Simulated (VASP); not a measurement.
The system is AlInAsP3.

```
CELL_PARAMETERS angstrom
3.44930 0.00000 0.00000
0.00000 3.44930 0.00000
0.00000 0.00000 10.10894
ATOMIC_POSITIONS crystal
Al 0.00000 0.00000 0.77805
In 0.50000 0.50000 0.59494
P 0.00000 0.00000 0.01762
P 0.50000 0.50000 0.04155
P 0.50000 0.50000 0.26311
As 0.00000 0.00000 0.33375
```

The cell was generated, and may not be a known phase.

| Property | Result |
| --- | --- |
| Program | VASP 6.6.1 |
| Task | relaxation of cell and atoms |
| Functional | PBE |
| Potentials or basis | VASP PAW PBE potentials, release 64 (Al, In_d, P, As) |
| Cutoff | 500 eV |
| k mesh | 12 × 12 × 4 |
| Occupations | gaussian, width 0.1 eV |
| Spin | no spin polarisation |

At the start: pressure -0.1 GPa; volume 20.05 Å³/atom.

Q: Where does the relaxation end?

A: Over 19 steps the energy falls by 4.9 meV/atom and the volume is 19.92 Å³/atom (-0.6 %); space group P4mm (No. 99, to 0.1 Å) before and after.

Step by step:
```
step  energy change (eV)  largest force (eV/Å)  pressure (GPa)  volume (Å³)
   1              0.0000                0.2247           -0.06       120.27
   2             -0.0059                0.1752            0.04       120.14
   3             -0.0133                0.2624            0.34       119.79
   4             -0.0166                0.2197            0.24       119.91
   5             -0.0232                0.1368           -0.05       120.27
   6             -0.0213                0.2007           -0.55       120.98
   7             -0.0250                0.0985           -0.27       120.55
   8             -0.0261                0.0991           -0.15       120.28
   9             -0.0273                0.0989            0.13       119.64
  10             -0.0274                0.0987            0.18       119.54
  11             -0.0282                0.0665            0.08       119.63
  12             -0.0287                0.0564           -0.08       119.78
  13             -0.0287                0.0525           -0.06       119.76
  14             -0.0289                0.0274           -0.02       119.65
  15             -0.0290                0.0170            0.01       119.56
  16             -0.0290                0.0131           -0.01       119.58
  17             -0.0291                0.0181           -0.06       119.63
  18             -0.0291                0.0161           -0.05       119.61
  19             -0.0291                0.0100           -0.02       119.54
```

Final structure:
```xyz
6
Lattice="3.4256 0.0000 0.0000 0.0000 3.4256 0.0000 0.0000 0.0000 10.1868" Properties=species:S:1:pos:R:3 pbc="T T T"
Al    0.0000    0.0000    7.8564
In    1.7128    1.7128    6.0774
P     0.0000    0.0000    0.0920
P     1.7128    1.7128    0.4481
P     1.7128    1.7128    2.7011
As    0.0000    3.4256    3.4942
```

Cost: the PBE cell relaxation behind this (6 atoms in its input) took 29 min (wall time) on one MPI rank of AMD EPYC 7R13 (Zen 3). Launch command: `mpirun -np 1 vasp_std > vasp.out`. The host was shared with other jobs.
